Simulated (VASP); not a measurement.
# Cd (P6_3/mmc) in VASP: further runs, part 2 of 2

VASP 6.6.1. Earlier steps stand in the parts before.

### 4 Relaxation of cell and atoms, PBEsol

This run uses another cell than the first one, of 21.59 Å³/atom.

Input file INCAR:

```
PREC     = Accurate       # precision mode
ENCUT    = 600            # plane-wave cutoff, eV
EDIFF    = 1E-6           # SCF threshold, eV
ISMEAR   = -1             # smearing method
SIGMA    = 0.1            # smearing width, eV
LREAL    = F              # projectors in reciprocal space
LASPH    = T              # aspherical terms in the spheres
NELM     = 80             # most SCF steps
ALGO     = Normal         # electronic algorithm
ISIF     = 3              # what is computed and relaxed
LWAVE    = F              # write WAVECAR
LCHARG   = F              # write CHGCAR
GGA      = PS             # functional
IBRION   = 2              # ionic algorithm
NSW      = 80             # ionic steps
EDIFFG   = -0.01          # ionic threshold
```

Input file KPOINTS:

```
Automatic mesh
0
Gamma
  12 12 3
```

Input file POSCAR:

```
Cd
1.0
    3.1252932589      0.0000000000      0.0000000000
   -1.5626466294      2.7065833565      0.0000000000
    0.0000000000      0.0000000000     10.2072077835
Cd
4
Direct
    0.0000000000      0.0000000000      0.0000000000
    0.0000000000      0.0000000000      0.5000000000
    0.3333333333      0.6666666667      0.2500000000
    0.6666666667      0.3333333333      0.7500000000
```

Potentials or basis: VASP PAW PBE potentials, release 64 (Cd).

On the command line:

```
cat potpaw_PBE.64/Cd/POTCAR > POTCAR
mpirun -np 1 vasp_std > vasp.out
```

OUTCAR:

```text
PREC = Accurate
   ENCUT = 600
   EDIFF = 1E-6
   ISMEAR = -1
   LREAL = F
   LASPH = T
   NELM = 80
   ISIF = 3
   GGA = PS
   IBRION = 2
   NSW = 80
   EDIFFG = -0.01

 ion  position               nearest neighbor table
   1  0.000  0.000  0.000-   3 3.13   4 3.13   3 3.13   4 3.13   4 3.13   3 3.13
   2  0.000  0.000  0.500-   3 3.13   4 3.13   3 3.13   4 3.13   4 3.13   3 3.13
   3  0.333  0.667  0.250-   1 3.13   2 3.13   1 3.13   2 3.13   1 3.13   2 3.13
   4  0.667  0.333  0.750-   1 3.13   2 3.13   1 3.13   2 3.13   1 3.13   2 3.13

  LATTYP: Found a hexagonal cell.
 ALAT       =     3.1252932589
 C/A-ratio  =     3.2660000000

  Lattice vectors:

 A1 = (   3.1252932589,   0.0000000000,   0.0000000000)
 A2 = (  -1.5626466294,   2.7065833565,   0.0000000000)
 A3 = (   0.0000000000,   0.0000000000,  10.2072077835)

Analysis of symmetry for initial positions (statically):
[... 380 lines left out ...]
  energy without entropy =       -4.72103597  energy(sigma->0) =       -4.74226814

 E-fermi :   3.0153     XC(G=0): -11.3836

 val. band max:        3.0134025284   @ k =   0.4167   0.1667   0.0000
 cond. band min:       3.0858102535   @ k =   0.3333   0.3333   0.3333
 fundamental gap:      0.0724077251
 Fermi energy:         3.0153354652

 k-point     1 :       0.0000    0.0000    0.0000
  band No.  band energies     occupation
      1      -6.8021      2.00000
      2      -6.5010      2.00000
      3      -6.4808      2.00000
      4      -6.2492      2.00000
      5      -6.2492      2.00000
      6      -6.2481      2.00000
[... 733 lines left out ...]
     27       6.3532      0.00000
     28       7.8312      0.00000

 [... further k-points ...]

------------------------ aborting loop because EDIFF is reached ----------------------------------------

  FORCE on cell =-STRESS in cart. coord.  units (eV):
  Direction    XX          YY          ZZ          XY          YZ          ZX
  --------------------------------------------------------------------------------------
  -------------------------------------------------------------------------------------
  Total       -0.0180132     -0.0180132     -0.0199458     -0.0000000      0.0000000      0.0000000
  in kB       -0.3443223     -0.3443223     -0.3812625     -0.0000000      0.0000000      0.0000000
  external PRESSURE =      -0.3566357 kB  Pullay stress =       0.0000000 kB
[... 19 lines left out ...]
  FREE ENERGIE OF THE ION-ELECTRON SYSTEM (eV)
  ---------------------------------------------------
  free  energy   TOTEN  =        -4.7635003216 eV

  energy  without entropy=       -4.7210359672  energy(sigma->0) =       -4.74226814

 reached required accuracy - stopping structural energy minimisation
```

CONTCAR:

```text
Cd
   1.00000000000000
     3.1199344078978450   -0.0000000000001123    0.0000000000000000
    -1.5599672038991057    2.7019424553970026   -0.0000000000000000
     0.0000000000000000    0.0000000000000000    9.9429547877218027
  Cd
     4
Direct
     0.0000000000000000    0.0000000000000000    0.0000000000000000
     0.0000000000000000    0.0000000000000000    0.5000000000000000
     0.3333333332999970    0.6666666667000030    0.2500000000000000
     0.6666666667000030    0.3333333332999970    0.7500000000000000

  0.00000000E+00  0.00000000E+00  0.00000000E+00
  0.00000000E+00  0.00000000E+00  0.00000000E+00
  0.00000000E+00  0.00000000E+00  0.00000000E+00
  0.00000000E+00  0.00000000E+00  0.00000000E+00
```

Wall time 5.5 min (1 thread of AMD EPYC 9R45 (Zen 5), shared host); peak memory 0.27 GiB.

Results:

```yaml
Free_energy: -4.7635 eV
Relaxed_volume: 20.95 Å³/atom
Relaxed_cell: a = 3.120 Å, b = 3.120 Å, c = 9.943 Å, α = 90.00°, β = 90.00°, γ = 120.00°
Space_group_after_relaxing_to_0.1_Å: P6_3/mmc (No. 194)
Energy_gained_by_relaxing: 3.9 meV/atom
Ionic_steps: 10
Pressure_after_relaxing: 0.0 GPa
Band_gap_on_the_k_mesh: zero (bands 24 and 25 overlap by 2.33 eV)
```

Step by step:
```csv
step,energy change (eV),largest force (eV/Å),pressure (GPa),volume (Å³)
1,0.0000,0.0000,-1.55,86.34
2,-0.0129,0.0000,0.04,83.76
3,-0.0129,0.0000,0.03,83.78
4,-0.0135,0.0000,0.03,83.76
5,-0.0151,0.0000,0.07,83.70
6,-0.0147,0.0000,0.19,83.55
7,-0.0156,0.0000,0.12,83.63
8,-0.0156,0.0000,0.10,83.64
9,-0.0156,0.0000,-0.13,83.96
10,-0.0157,0.0000,-0.04,83.82
```

Final structure:
```
Cd
1.0
     3.11993    0.00000    0.00000
    -1.55997    2.70194    0.00000
     0.00000    0.00000    9.94295
Cd
4
Cartesian
  0.0000 0.0000 0.0000
  0.0000 0.0000 4.9715
  0.0000 1.8013 2.4857
  1.5600 0.9006 7.4572
```

Levels at points of the mesh, in eV from the Fermi level:
| k point | band 22 | band 23 | band 24 | band 25 | band 26 | band 27 |
| --- | --- | --- | --- | --- | --- | --- |
| (0.00, 0.00, 0.00) | -7.32 | -7.30 | -2.45 | -1.02 | 6.84 | 6.84 |
| (0.50, 0.00, 0.00) | -2.78 | -1.85 | -1.77 | -0.55 | -0.36 | 3.35 |

Caveat: the PAW data sets were made with another functional, which shifts forces and pressure a little.

### 5 Overview

```tsv
task	cell	k mesh	cutoff (eV)	gap on the mesh (eV)	pressure (GPa)
single point	a = 3.237, b = 3.237, c = 10.305 Å, angles 90.0, 90.0, 120.0°, 4 atoms	13 × 13 × 4	520	none	-4.4
single point	a = 3.117, b = 3.117, c = 9.923 Å, angles 90.0, 90.0, 120.0°, 4 atoms	15 × 15 × 5	520	none	0.3
relaxation of cell and atoms	relaxed from a = 3.125, b = 3.125, c = 10.207 Å, angles 90.0, 90.0, 120.0°, 4 atoms	12 × 12 × 3	600	none	0.0
```

Alike in all rows: level PBEsol; potentials or basis VASP PAW PBE potentials, release 64 (Cd); no spin polarisation; smearing fermi-dirac 0.1 eV.

Caveats: the PAW data sets were made with another functional, which shifts forces and pressure a little; the cell stands under tension (at least some runs).

Absolute energies hang on the potentials; compare differences alone.

The gap in the log of VASP goes by the Fermi energy; the results here count the filled bands.